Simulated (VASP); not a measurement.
# SiN in VASP: a series of runs

SiN is run at these levels: PBE; tasks: single point.

All numbers are computed with VASP 6.6.1; they aren't measurements. Logs are shortened: lines on timing, memory, paths and dates and some standing lists are left out, and cuts for length are marked.

## Step 1: The cell of the first run

The typed cell holds 4 atoms: a = 3.930 Å, b = 3.930 Å, c = 5.540 Å, α = 90.00°, β = 90.00°, γ = 120.00°.

## Step 2: Single point, PBE

INCAR reads:

```
PREC = Accurate ; ENCUT = 600
EDIFF = 1E-6 ; ISMEAR = -5
SIGMA = 0.1 ; LREAL = False
LASPH = True ; NELM = 120
ALGO = Normal ; ISIF = 2
LWAVE = False ; LCHARG = False
GGA = PE ; NBANDS = 17
GGA_COMPAT = False
```

KPOINTS reads:

```
regular mesh
0
Gamma
  5 5 3
```

POSCAR reads:

```
SiN
1.0
    3.9295200000      0.0000000000      0.0000000000
   -1.9647600000      3.4030670000      0.0000000000
    0.0000000000      0.0000000000      5.5403150000
Si N
2 2
Direct
    0.3333000000      0.6667000000      0.0750000000
    0.6667000000      0.3333000000      0.9250000000
    0.3333000000      0.6667000000      0.3379630000
    0.6667000000      0.3333000000      0.6620370000
```

Potentials or basis: VASP PAW PBE potentials, release 64 (Si, N).

The run is started by

```bash
cat potpaw_PBE.64/Si/POTCAR potpaw_PBE.64/N/POTCAR > POTCAR
mpirun -np 1 vasp_std > vasp.out
```

OUTCAR:

```text
PREC = Accurate
   ENCUT = 600
   EDIFF = 1E-6
   ISMEAR = -5
   LREAL = False
   LASPH = True
   NELM = 120
   ISIF = 2
   GGA = PE

 ion  position               nearest neighbor table
   1  0.333  0.667  0.075-   3 1.46   2 2.42   2 2.42   2 2.42
   2  0.667  0.333  0.925-   4 1.46   1 2.42   1 2.42   1 2.42
   3  0.333  0.667  0.338-   1 1.46
   4  0.667  0.333  0.662-   2 1.46

  LATTYP: Found a hexagonal cell.
 ALAT       =     3.9295200000
 C/A-ratio  =     1.4099215680

  Lattice vectors:

 A1 = (   3.9295200000,   0.0000000000,   0.0000000000)
 A2 = (  -1.9647600000,   3.4030670000,   0.0000000000)
 A3 = (   0.0000000000,   0.0000000000,   5.5403150000)

Analysis of symmetry for initial positions (statically):
=====================================================================
 Subroutine PRICEL returns:
 Original cell was already a primitive cell.

 Routine SETGRP: Setting up the symmetry group for a
 hexagonal supercell.

 Subroutine GETGRP returns: Found  4 space group operations
 (whereof  4 operations were pure point group operations)
 out of a pool of 24 trial point group operations.

The static configuration has the point symmetry C_2h.

Analysis of symmetry for dynamics (positions and initial velocities):
=====================================================================
 Subroutine PRICEL returns:
 Original cell was already a primitive cell.

 Routine SETGRP: Setting up the symmetry group for a
 hexagonal supercell.

 Subroutine GETGRP returns: Found  4 space group operations
 (whereof  4 operations were pure point group operations)
 out of a pool of 24 trial point group operations.

The dynamic configuration has the point symmetry C_2h.

 Subroutine INISYM returns: Found  4 space group operations
 (whereof  4 operations are pure point group operations),
 and found     1 'primitive' translations

----------------------------------------------------------------------------------------

                                     Primitive cell

  volume of cell :      74.0874

  direct lattice vectors                    reciprocal lattice vectors
     3.929520000  0.000000000  0.000000000     0.254484008  0.146926287  0.000000000
    -1.964760000  3.403067000  0.000000000     0.000000000  0.293852575  0.000000000
     0.000000000  0.000000000  5.540315000     0.000000000  0.000000000  0.180495152

  length of vectors
     3.929520000  3.929522473  5.540315000     0.293852760  0.293852575  0.180495152

  position of ions in fractional coordinates (direct lattice)
     0.333300000  0.666700000  0.075000000
     0.666700000  0.333300000  0.925000000
     0.333300000  0.666700000  0.337963000
     0.666700000  0.333300000  0.662037000

  ion indices of the primitive-cell ions
   primitive index   ion index
                 1           1
                 2           2
                 3           3
                 4           4

----------------------------------------------------------------------------------------

 KPOINTS: regular mesh

Automatic generation of k-mesh.
 Grid dimensions read from file:
 generate k-points for:    5    5    3

 Generating k-lattice:

  Cartesian coordinates                     Fractional coordinates (reciprocal lattice)
     0.050896802  0.029385257  0.000000000     0.200000000  0.000000000  0.000000000
     0.000000000  0.058770515  0.000000000     0.000000000  0.200000000  0.000000000
     0.000000000  0.000000000  0.060165051     0.000000000  0.000000000  0.333333333

  Length of vectors
     0.058770552  0.058770515  0.060165051

  Shift w.r.t. Gamma in fractional coordinates (k-lattice)
     0.000000000  0.000000000  0.000000000

 TETIRR: Found    114 inequivalent tetrahedra from      450

 Subroutine IBZKPT returns following result:
 ===========================================

 Found     24 irreducible k-points:

 Following reciprocal coordinates:
            Coordinates               Weight
  0.000000  0.000000  0.000000      1.000000
  0.200000 -0.000000  0.000000      4.000000
 -0.200000  0.200000  0.000000      2.000000
  0.400000 -0.000000  0.000000      4.000000
 -0.400000  0.400000  0.000000      2.000000
  0.200000  0.200000  0.000000      2.000000
[... 16 lines left out ...]
  0.400000  0.400000  0.333333      4.000000
 -0.400000 -0.200000  0.333333      4.000000
   k-points           NKPTS =     24   k-points in BZ     NKDIM =     24   number of bands    NBANDS=     17
   number of dos      NEDOS =    301   number of ions     NIONS =      4
   total plane-waves  NPLWV =  49152
   dimension x,y,z NGX =    32 NGY =   32 NGZ =   48
   dimension x,y,z NGXF=    64 NGYF=   64 NGZF=   96
   ions per type =               2   2
   NGX,Y,Z   is equivalent  to a cutoff of  13.54, 13.54, 14.40 a.u.
   NGXF,Y,Z  is equivalent  to a cutoff of  27.08, 27.08, 28.81 a.u.
 SYSTEM =  unknown system
   PREC   = accura    normal or accurate (medium, high low for compatibility)
   ISTART =      0    job   : 0-new  1-cont  2-samecut
   ICHARG =      2    charge: 1-file 2-atom 10-const
   ISPIN  =      1    spin polarized calculation?
   LNONCOLLINEAR =      F non collinear calculations
   LSORBIT =      F    spin-orbit coupling
   LASPH  =      T    aspherical Exc in radial PAW
   ENCUT  =  600.0 eV  44.10 Ry    6.64 a.u.   7.85  7.85 11.07*2*pi/ulx,y,z
   NELM   =    120;   NELMIN=  2; NELMDL= -5     # of ELM steps
   EDIFF  = 0.1E-05   stopping-criterion for ELM
   LREAL  =      F    real-space projection
   EDIFFG = 0.1E-04   stopping-criterion for IOM
   NSW    =      0    number of steps for IOM
   IBRION =     -1    ionic relax: 0-MD 1-quasi-New 2-CG
   NFREE  =      0    steps in history (QN), initial steepest desc. (CG)
   ISIF   =      2    stress and relaxation
   ISYM   =      2    0-nonsym 1-usesym 2-fastsym
   POTIM  = 0.5000    time-step for ionic-motion
   TEBEG  =    0.0;   TEEND  =   0.0 temperature during run
   PSTRESS=    0.0 pullay stress
   NELECT =      18.0000    total number of electrons
   NUPDOWN=      -1.0000    fix difference up-down
   EMIN   =  10.00;   EMAX   =-10.00  energy-range for DOS
   EFERMI =   0.00;   METHOD = LEGACY
   ISMEAR =    -5;   SIGMA  =   0.10  broadening in eV -4-tet -1-fermi 0-gaus
   EFERMI_NEDOS =   21; number of points for ismear=-14 and -15
   IALGO  =     38    algorithm
   IMIX   =      4    mixing-type and parameters
     AMIX     =   0.40;   BMIX     =  1.00
     AMIX_MAG =   1.60;   BMIX_MAG =  1.00
  volume/ion in A,a.u.               =      18.52       124.99
  Fermi-wavevector in a.u.,A,eV,Ry     =   1.021529  1.930411 14.197981  1.043522
  Thomas-Fermi vector in A             =   2.155159
   LORBIT       =      0    0 simple, 1 ext, 2 COOP (PROOUT), +10 PAW based schemes
   GGA     = PE    functional components
   LHFCALC =     F    Hartree Fock is set to
   AEXX    =    0.0000 exact exchange contribution
   IVDW    =     0    specifies the selected vdW correction
   LEPSILON=     F    determine dielectric tensor
   LRPA    =     F    only Hartree local field effects (RPA)
 non-spin polarized calculation
 Fermi weights with tetrahedron method with Bloechl corrections
  energy-cutoff  :      600.00
  volume of cell :       74.09
 maximum number of plane-waves:      2491
   NGX = 15   NGY = 15   NGZ = 23

 number of electron      17.9999998 magnetization

 Free energy of the ion-electron system (eV)
  ---------------------------------------------------
  ext. energy  EPLUGINS =         0.00000000
  ---------------------------------------------------
  free energy    TOTEN  =       -18.93981263 eV

  energy without entropy =      -18.93981263  energy(sigma->0) =      -18.93981263

 E-fermi :   1.4494     XC(G=0):  -8.4227

 val. band max:        1.6195676363   @ k =   0.4000   0.2000   0.0000
 cond. band min:       1.4344370945   @ k =  -0.4000  -0.2000   0.3333
 fundamental gap:     -0.1851305418
 Fermi energy:         1.4493840450

 k-point     1 :       0.0000    0.0000    0.0000
  band No.  band energies     occupation
      1     -13.4602      2.00000
      2     -12.5292      2.00000
      3      -6.8734      2.00000
      4      -0.9257      2.00000
      5      -0.9236      2.00000
      6      -0.6225      2.00000
[... 9 lines left out ...]
     16       9.6311      0.00000
     17      11.7562      0.00000

 k-point     2 :       0.2000   -0.0000    0.0000
  band No.  band energies     occupation
      1     -13.3198      2.00000
      2     -12.5426      2.00000
      3      -6.5821      2.00000
      4      -2.1114      2.00000
      5      -1.2877      2.00000
      6      -0.9390      2.00000
[... 9 lines left out ...]
     16      10.5611      0.00000
     17      11.8296      0.00000

 k-point     3 :      -0.2000    0.2000    0.0000
  band No.  band energies     occupation
      1     -13.3198      2.00000
      2     -12.5426      2.00000
      3      -6.5821      2.00000
      4      -2.1102      2.00000
      5      -1.2889      2.00000
      6      -0.9385      2.00000
[... 9 lines left out ...]
     16      10.5608      0.00000
     17      11.8299      0.00000

 k-point     4 :       0.4000   -0.0000    0.0000
  band No.  band energies     occupation
      1     -13.0259      2.00000
      2     -12.6232      2.00000
      3      -5.7379      2.00000
      4      -3.9917      2.00000
      5      -1.7331      2.00000
      6      -1.1964      2.00000
[... 9 lines left out ...]
     16      10.8246      0.00000
     17      11.9606      0.00000
[... 343 lines left out ...]
      1     -12.8350      2.00000
      2     -12.7343      2.00000
      3      -5.2634      2.00000
      4      -4.6508      2.00000
      5      -2.5371      2.00000
      6      -0.6148      2.00000
[... 9 lines left out ...]
     16      10.3850      0.00000
     17      11.0689      0.00000

 k-point    23 :       0.4000    0.4000    0.3333
  band No.  band energies     occupation
      1     -12.8351      2.00000
      2     -12.7341      2.00000
      3      -5.2649      2.00000
      4      -4.6481      2.00000
      5      -2.5382      2.00000
      6      -0.6152      2.00000
[... 9 lines left out ...]
     16      10.3845      0.00000
     17      11.0688      0.00000

 k-point    24 :      -0.4000   -0.2000    0.3333
  band No.  band energies     occupation
      1     -12.8349      2.00000
      2     -12.7343      2.00000
      3      -5.2634      2.00000
      4      -4.6509      2.00000
      5      -2.5371      2.00000
      6      -0.6150      2.00000
[... 9 lines left out ...]
     16      10.3848      0.00000
     17      11.0693      0.00000

------------------------ aborting loop because EDIFF is reached ----------------------------------------

  FORCE on cell =-STRESS in cart. coord.  units (eV):
  Direction    XX          YY          ZZ          XY          YZ          ZX
  --------------------------------------------------------------------------------------
  -------------------------------------------------------------------------------------
  Total        1.4861043      1.4900817     30.0793138      0.0034423      0.0001849     -0.0003203
  in kB       32.1377460     32.2237586    650.4801463      0.0744423      0.0039990     -0.0069262
  external PRESSURE =     238.2805503 kB  Pullay stress =       0.0000000 kB

 VOLUME and BASIS-vectors are now :
 -----------------------------------------------------------------------------
  energy-cutoff  :      600.00
  volume of cell :       74.09
      direct lattice vectors                 reciprocal lattice vectors
     3.929520000  0.000000000  0.000000000     0.254484008  0.146926287  0.000000000
    -1.964760000  3.403067000  0.000000000     0.000000000  0.293852575  0.000000000
     0.000000000  0.000000000  5.540315000     0.000000000  0.000000000  0.180495152

 POSITION                                       TOTAL-FORCE (eV/Angst)
 -----------------------------------------------------------------------------------
     -0.00020      2.26882      0.41552         0.007528     -0.004346     -9.718202
      1.96496      1.13424      5.12479        -0.007528      0.004346      9.718202
     -0.00020      2.26882      1.87242        -0.004162      0.002403     10.694748
      1.96496      1.13424      3.66789         0.004162     -0.002403    -10.694748
 -----------------------------------------------------------------------------------
    total drift:                               -0.000000      0.000000     -0.000000

  FREE ENERGIE OF THE ION-ELECTRON SYSTEM (eV)
  ---------------------------------------------------
  free  energy   TOTEN  =       -18.9398126265 eV

  energy  without entropy=      -18.9398126265  energy(sigma->0) =      -18.93981263
```

Run time: 33 s. Hardware: 1 thread of Intel Xeon 8481C, shared host; peak memory 0.21 GiB.

What came out:

* Free energy: -18.9398 eV
* Pressure: 23.8 GPa
* Largest force: 10.695 eV/Å
* Band gap on the k mesh: zero (bands 9 and 10 overlap by 0.19 eV)

Forces in eV/Å, atoms in the order of the input:
```
Si    0.008  -0.004  -9.718
Si   -0.008   0.004   9.718
N    -0.004   0.002  10.695
N     0.004  -0.002 -10.695
```

Caveat: the k points lie up to 0.38 Å⁻¹ apart; forces of over 1 eV/Å act on the atoms, so gaps and moduli don't describe the material at rest; tetrahedron occupations give inexact forces and stress in metals.

## Step 3: Single point, PBE

INCAR reads:

```
SYSTEM = SiN
ALGO = Normal ; EDIFF = 1E-6
ENCUT = 600 ; GGA = PE
GGA_COMPAT = .False. ; ISIF = 2
ISMEAR = -1 ; LASPH = .True.
LCHARG = .True. ; LELF = .True.
LREAL = .False. ; LVHAR = .True.
LWAVE = .False. ; NBANDS = 17
NELM = 120 ; PREC = Accurate
SIGMA = 0.1
```

KPOINTS reads:

```
k-points
0
Gamma
  5 5 3
  0 0 0
```

POSCAR is that of step 2.

Potentials or basis: VASP PAW PBE potentials, release 64 (Si, N).

The run is started by

```bash
cat potpaw_PBE.64/Si/POTCAR potpaw_PBE.64/N/POTCAR > POTCAR
mpirun -np 1 vasp_std > vasp.out
```

Run time: 44 s. Hardware: 1 thread of Intel Xeon 8481C, shared host; peak memory 0.21 GiB.

It converged, with:

| Property | Result |
| --- | --- |
| Free energy | -18.9745 eV |
| Pressure | 24.0 GPa |
| Largest force | 10.800 eV/Å |
| Band gap on the k mesh | zero (bands 9 and 10 overlap by 0.18 eV) |

Forces in eV/Å, atoms in the order of the input:
```
Si    0.002  -0.001  -9.759
Si   -0.002   0.001   9.759
N     0.000   0.000  10.800
N     0.000   0.000 -10.800
```

Stress tensor (GPa, compression positive):
```
 3.20  0.01  0.01
 0.01  3.21  0.00
 0.01  0.00 65.49
```

Levels at points of the mesh, in eV from the Fermi level:
| k point | band 6 | band 7 | band 8 | band 9 | band 10 | band 11 | band 12 | band 13 |
| --- | --- | --- | --- | --- | --- | --- | --- | --- |
| (0.00, 0.00, 0.00) | -2.06 | -1.28 | -0.96 | -0.96 | 1.61 | 1.86 | 1.86 | 4.52 |

Caveat: the k points lie up to 0.38 Å⁻¹ apart; forces of over 1 eV/Å act on the atoms, so gaps and moduli don't describe the material at rest.

The gap in the log of VASP goes by the Fermi energy; the results here count the filled bands.